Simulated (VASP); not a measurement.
# Si in VASP: single point with PBE+D3(BJ)

Aim: the single point of Si with PBE+D3(BJ).

Program: VASP 6.6.1. These are calculated values, not measurements. Logs are shortened: lines on timing, memory, paths and dates and some standing lists are left out, and cuts for length are marked.

**1. The cell of the first run**

The cell holds a slab with vacuum, 16 atoms: a = 7.667 Å, b = 5.422 Å, c = 21.750 Å, α = 90.00°, β = 90.00°, γ = 90.00°.

**2. Single point, PBE+D3(BJ)**

Contents of INCAR:

```
PREC = Accurate
ENCUT = 520
EDIFF = 1E-7
ISMEAR = 0
SIGMA = 0.05
LREAL = Auto
LASPH = True
NELM = 80
ALGO = Normal
ISIF = 2
LWAVE = False
LCHARG = False
LDIPOL = True
IDIPOL = 3
DIPOL = 0.5 0.5 0.499
GGA = PE
IVDW = 12
NBANDS = 46
```

Contents of KPOINTS:

```
Automatic mesh
0
Gamma
  2 3 1
```

Contents of POSCAR:

```
Si
1.0
    7.6671877233      0.0000000000      0.0000000000
    0.0000000000      5.4215204318      0.0000000000
    0.0000000000      0.0000000000     21.7503907925
Si
16
Direct
    0.2500000000      0.0000000000      0.3678094833
    0.7500000000      0.0000000000      0.3678094833
    0.5000000000      0.2500000000      0.3678094833
    0.0000000000      0.2500000000      0.3678094833
    0.5000000000      0.5000000000      0.4559364944
    0.0000000000      0.5000000000      0.4559364944
    0.7500000000      0.7500000000      0.4559364944
    0.2500000000      0.7500000000      0.4559364944
    0.7500000000      0.0036677553      0.5446502955
    0.2500000000      0.0036677553      0.5446502955
    0.0000000000      0.2463322447      0.5446502955
    0.5000000000      0.2463322447      0.5446502955
    0.0000000000      0.5080634537      0.6280333566
    0.5000000000      0.5080634537      0.6280333566
    0.2500000000      0.7419365463      0.6280333566
    0.7500000000      0.7419365463      0.6280333566
```

Potentials or basis: VASP PAW PBE potentials, release 64 (Si).

On the command line:

```
> cat potpaw_PBE.64/Si/POTCAR > POTCAR
> mpirun -np 1 vasp_std > vasp.out
```

OUTCAR:

```text
PREC = Accurate
   ENCUT = 520
   EDIFF = 1E-7
   ISMEAR = 0
   LREAL = Auto
   LASPH = True
   NELM = 80
   ISIF = 2
   GGA = PE
   IVDW = 12
 IVDW          = 12

 ion  position               nearest neighbor table
   1  0.250  0.000  0.368-   8 2.35   4 2.35   3 2.35
   2  0.750  0.000  0.368-   7 2.35   4 2.35   3 2.35
   3  0.500  0.250  0.368-   5 2.35   2 2.35   1 2.35
   4  0.000  0.250  0.368-   6 2.35   2 2.35   1 2.35
   5  0.500  0.500  0.456-   3 2.35   7 2.35   8 2.35  12 2.37
   6  0.000  0.500  0.456-   4 2.35   7 2.35   8 2.35  11 2.37
   7  0.750  0.750  0.456-   2 2.35   5 2.35   6 2.35   9 2.37
   8  0.250  0.750  0.456-   1 2.35   5 2.35   6 2.35  10 2.37
   9  0.750  0.004  0.545-  16 2.30  12 2.32  11 2.32   7 2.37
  10  0.250  0.004  0.545-  15 2.30  12 2.32  11 2.32   8 2.37
  11  0.000  0.246  0.545-  13 2.30  10 2.32   9 2.32   6 2.37
  12  0.500  0.246  0.545-  14 2.30  10 2.32   9 2.32   5 2.37
  13  0.000  0.508  0.628-  15 2.30  16 2.30  11 2.30
  14  0.500  0.508  0.628-  15 2.30  16 2.30  12 2.30
  15  0.250  0.742  0.628-  13 2.30  14 2.30  10 2.30
  16  0.750  0.742  0.628-  13 2.30  14 2.30   9 2.30

  LATTYP: Found a simple orthorhombic cell.
 ALAT       =     5.4215204318
 B/A-ratio  =     1.4142135624
 C/A-ratio  =     4.0118618137

  Lattice vectors:

 A1 = (   0.0000000000,  -5.4215204318,   0.0000000000)
 A2 = (   7.6671877233,   0.0000000000,   0.0000000000)
 A3 = (   0.0000000000,   0.0000000000,  21.7503907925)

Analysis of symmetry for initial positions (statically):
=====================================================================
 Subroutine PRICEL returns following result:

  LATTYP: Found a simple orthorhombic cell.
 ALAT       =     3.8335938616
 B/A-ratio  =     1.4142135624
 C/A-ratio  =     5.6736293873

  Lattice vectors:

 A1 = (   3.8335938616,   0.0000000000,   0.0000000000)
 A2 = (   0.0000000000,   5.4215204318,   0.0000000000)
 A3 = (   0.0000000000,   0.0000000000,  21.7503907925)

   2 primitive cells build up your supercell.

 Routine SETGRP: Setting up the symmetry group for a
 simple orthorhombic supercell.

 Subroutine GETGRP returns: Found  4 space group operations
 (whereof  2 operations were pure point group operations)
 out of a pool of  8 trial point group operations.

The static configuration has the point symmetry C_1h.
 The point group associated with its full space group is C_2v.

Analysis of symmetry for dynamics (positions and initial velocities):
=====================================================================
 Subroutine PRICEL returns following result:

  LATTYP: Found a simple orthorhombic cell.
 ALAT       =     3.8335938616
 B/A-ratio  =     1.4142135624
 C/A-ratio  =     5.6736293873

  Lattice vectors:

 A1 = (   3.8335938616,   0.0000000000,   0.0000000000)
 A2 = (   0.0000000000,   5.4215204318,   0.0000000000)
 A3 = (   0.0000000000,   0.0000000000,  21.7503907925)

   2 primitive cells build up your supercell.

 Routine SETGRP: Setting up the symmetry group for a
 simple orthorhombic supercell.

 Subroutine GETGRP returns: Found  4 space group operations
 (whereof  2 operations were pure point group operations)
 out of a pool of  8 trial point group operations.

The dynamic configuration has the point symmetry C_1h.
 The point group associated with its full space group is C_2v.

 Subroutine INISYM returns: Found  4 space group operations
 (whereof  2 operations are pure point group operations),
 and found     2 'primitive' translations

----------------------------------------------------------------------------------------

                                     Primitive cell

  volume of cell :     452.0581

  direct lattice vectors                    reciprocal lattice vectors
     3.833593862  0.000000000  0.000000000     0.260851837  0.000000000  0.000000000
     0.000000000  5.421520432  0.000000000     0.000000000  0.184450103  0.000000000
     0.000000000  0.000000000 21.750390792     0.000000000  0.000000000  0.045976185

  length of vectors
     3.833593862  5.421520432 21.750390792     0.260851837  0.184450103  0.045976185

  position of ions in fractional coordinates (direct lattice)
     0.500000000  0.000000000  0.367809483
     0.000000000  0.250000000  0.367809483
     0.000000000  0.500000000  0.455936494
     0.500000000  0.750000000  0.455936494
     0.500000000  0.003667755  0.544650295
     0.000000000  0.246332245  0.544650295
     0.000000000  0.508063454  0.628033357
     0.500000000  0.741936546  0.628033357

  ion indices of the primitive-cell ions
   primitive index   ion index
                 1           1
                 2           3
                 3           5
                 4           8
                 5          10
                 6          11
                 7          13
                 8          15

----------------------------------------------------------------------------------------

 KPOINTS: Automatic mesh

Automatic generation of k-mesh.
 Grid dimensions read from file:
 generate k-points for:    2    3    1

 Generating k-lattice:

  Cartesian coordinates                     Fractional coordinates (reciprocal lattice)
     0.065212959  0.000000000  0.000000000     0.500000000  0.000000000  0.000000000
     0.000000000  0.061483368  0.000000000     0.000000000  0.333333333  0.000000000
     0.000000000  0.000000000  0.045976185     0.000000000  0.000000000  1.000000000

  Length of vectors
     0.065212959  0.061483368  0.045976185

  Shift w.r.t. Gamma in fractional coordinates (k-lattice)
     0.000000000  0.000000000  0.000000000

 Subroutine IBZKPT returns following result:
 ===========================================

 Found      4 irreducible k-points:

 Following reciprocal coordinates:
            Coordinates               Weight
  0.000000  0.000000  0.000000      1.000000
  0.500000  0.000000  0.000000      1.000000
  0.000000  0.333333  0.000000      2.000000
  0.500000  0.333333  0.000000      2.000000
   k-points           NKPTS =      4   k-points in BZ     NKDIM =      4   number of bands    NBANDS=     46
   number of dos      NEDOS =    301   number of ions     NIONS =     16
   total plane-waves  NPLWV = 388800
   dimension x,y,z NGX =    60 NGY =   40 NGZ =  162
   dimension x,y,z NGXF=   120 NGYF=   80 NGZF=  324
   ions per type =              16
   NGX,Y,Z   is equivalent  to a cutoff of  13.01, 12.27, 12.38 a.u.
   NGXF,Y,Z  is equivalent  to a cutoff of  26.02, 24.53, 24.76 a.u.
 SYSTEM =  unknown system
   PREC   = accura    normal or accurate (medium, high low for compatibility)
   ISTART =      0    job   : 0-new  1-cont  2-samecut
   ICHARG =      2    charge: 1-file 2-atom 10-const
   ISPIN  =      1    spin polarized calculation?
   LNONCOLLINEAR =      F non collinear calculations
   LSORBIT =      F    spin-orbit coupling
   LASPH  =      T    aspherical Exc in radial PAW
   ENCUT  =  520.0 eV  38.22 Ry    6.18 a.u.  14.26 10.08 40.44*2*pi/ulx,y,z
   NELM   =     80;   NELMIN=  2; NELMDL= -5     # of ELM steps
   EDIFF  = 0.1E-06   stopping-criterion for ELM
   LREAL  =      T    real-space projection
   EDIFFG = 0.1E-05   stopping-criterion for IOM
   NSW    =      0    number of steps for IOM
   IBRION =     -1    ionic relax: 0-MD 1-quasi-New 2-CG
   NFREE  =      0    steps in history (QN), initial steepest desc. (CG)
   ISIF   =      2    stress and relaxation
   ISYM   =      2    0-nonsym 1-usesym 2-fastsym
   POTIM  = 0.5000    time-step for ionic-motion
   TEBEG  =    0.0;   TEEND  =   0.0 temperature during run
   PSTRESS=    0.0 pullay stress
   NELECT =      64.0000    total number of electrons
   NUPDOWN=      -1.0000    fix difference up-down
   EMIN   =  10.00;   EMAX   =-10.00  energy-range for DOS
   EFERMI =   0.00;   METHOD = LEGACY
   ISMEAR =     0;   SIGMA  =   0.05  broadening in eV -4-tet -1-fermi 0-gaus
   EFERMI_NEDOS =   21; number of points for ismear=-14 and -15
   IALGO  =     38    algorithm
   IMIX   =      4    mixing-type and parameters
     AMIX     =   0.40;   BMIX     =  1.00
     AMIX_MAG =   1.60;   BMIX_MAG =  1.00
  volume/ion in A,a.u.               =      56.51       381.33
  Fermi-wavevector in a.u.,A,eV,Ry     =   0.677215  1.279751  6.239911  0.458621
  Thomas-Fermi vector in A             =   1.754758
   LORBIT       =      0    0 simple, 1 ext, 2 COOP (PROOUT), +10 PAW based schemes
   GGA     = PE    functional components
   LHFCALC =     F    Hartree Fock is set to
   AEXX    =    0.0000 exact exchange contribution
   IVDW    =    12    specifies the selected vdW correction
   LEPSILON=     F    determine dielectric tensor
   LRPA    =     F    only Hartree local field effects (RPA)
 non-spin polarized calculation
 Gauss-broadening in eV      SIGMA  =   0.05
  energy-cutoff  :      520.00
  volume of cell :      904.12
 maximum number of plane-waves:     24370
 NGX is ok and might be reduce to    60

 dipolmoment           0.000000      0.000000      0.045978 electrons x Angstroem

 number of electron      63.9999999 magnetization

 dipolmoment           0.000000      0.000000     -0.019276 electrons x Angstroem

 Free energy of the ion-electron system (eV)
  ---------------------------------------------------
  ext. energy  EPLUGINS =         0.00000000
  ---------------------------------------------------
  free energy    TOTEN  =       -77.49724586 eV

  energy without entropy =      -77.48927387  energy(sigma->0) =      -77.49325987

 E-fermi :  -0.9792     XC(G=0):  -4.0931

 val. band max:       -1.0256671624   @ k =   0.0000   0.3333   0.0000
 cond. band min:      -0.9327289445   @ k =   0.5000   0.0000   0.0000
 fundamental gap:      0.0929382179
 Fermi energy:        -0.9791511038

 k-point     1 :       0.0000    0.0000    0.0000
  band No.  band energies     occupation
      1     -12.6769      2.00000
      2     -11.4719      2.00000
      3     -10.6043      2.00000
      4     -10.6043      2.00000
      5      -9.9427      2.00000
      6      -9.3443      2.00000
[... 177 lines left out ...]
     43       2.6552      0.00000
     44       2.6552      0.00000
 [bands above 44 left out]

------------------------ aborting loop because EDIFF is reached ----------------------------------------

 vacuum level on the upper side and lower side of the slab       (xc-potential included)        -0.064        -0.006

 Edisp (eV)   -4.25847

 E8    (eV) :    -1.8325

  FORCE on cell =-STRESS in cart. coord.  units (eV):
  Direction    XX          YY          ZZ          XY          YZ          ZX
  --------------------------------------------------------------------------------------
  -------------------------------------------------------------------------------------
  Total       2.97789    -2.54003    -1.52154     0.00000     0.00000     0.00000
  in kB       5.27710    -4.50116    -2.69631     0.00000     0.00000     0.00000
  external pressure =       -0.64 kB  Pullay stress =        0.00 kB

 VOLUME and BASIS-vectors are now :
 -----------------------------------------------------------------------------
  energy-cutoff  :      520.00
  volume of cell :      904.12
      direct lattice vectors                 reciprocal lattice vectors
     7.667187723  0.000000000  0.000000000     0.130425918  0.000000000  0.000000000
     0.000000000  5.421520432  0.000000000     0.000000000  0.184450103  0.000000000
     0.000000000  0.000000000 21.750390792     0.000000000  0.000000000  0.045976185

 POSITION                                       TOTAL-FORCE (eV/Angst)
 -----------------------------------------------------------------------------------
      1.91680      0.00000      8.00000         0.000000      0.255902      0.178696
      5.75039      0.00000      8.00000         0.000000      0.255902      0.178696
      3.83359      1.35538      8.00000        -0.000000     -0.255902      0.178696
      0.00000      1.35538      8.00000        -0.000000     -0.255902      0.178696
      3.83359      2.71076      9.91680         0.000000      0.052942     -0.169502
      0.00000      2.71076      9.91680         0.000000      0.052942     -0.169502
[... 8 lines left out ...]
      1.91680      4.02242     13.65997        -0.000000      0.004084     -0.004709
      5.75039      4.02242     13.65997        -0.000000      0.004084     -0.004709
 -----------------------------------------------------------------------------------
    total drift:                               -0.000000      0.000000      0.009641

  FREE ENERGIE OF THE ION-ELECTRON SYSTEM (eV)
  ---------------------------------------------------
  free  energy   TOTEN  =       -81.7557205668 eV

  energy  without entropy=      -81.7477485771  energy(sigma->0) =      -81.75173457

 vacuum level on the upper side and lower side of the slab         3.678         3.744
```

Wall time 3.7 min (1 thread of Intel Xeon 6975P-C (Granite Rapids), shared host); peak memory 0.74 GiB.

Results:

```
Free energy                : -81.7557 eV
Largest force              : 0.312 eV/Å
Band gap on the k mesh     : 0.09 eV
Dispersion energy per atom : -0.266 eV
```

Forces on the atoms (eV/Å):
```
Si   0.000  0.256  0.179
Si   0.000  0.256  0.179
Si   0.000 -0.256  0.179
Si   0.000 -0.256  0.179
Si   0.000  0.053 -0.170
Si   0.000  0.053 -0.170
Si   0.000 -0.053 -0.170
Si   0.000 -0.053 -0.170
Si   0.000  0.005 -0.004
Si   0.000  0.005 -0.004
Si   0.000 -0.005 -0.004
Si   0.000 -0.005 -0.004
Si   0.000 -0.004 -0.005
Si   0.000 -0.004 -0.005
Si   0.000  0.004 -0.005
Si   0.000  0.004 -0.005
```
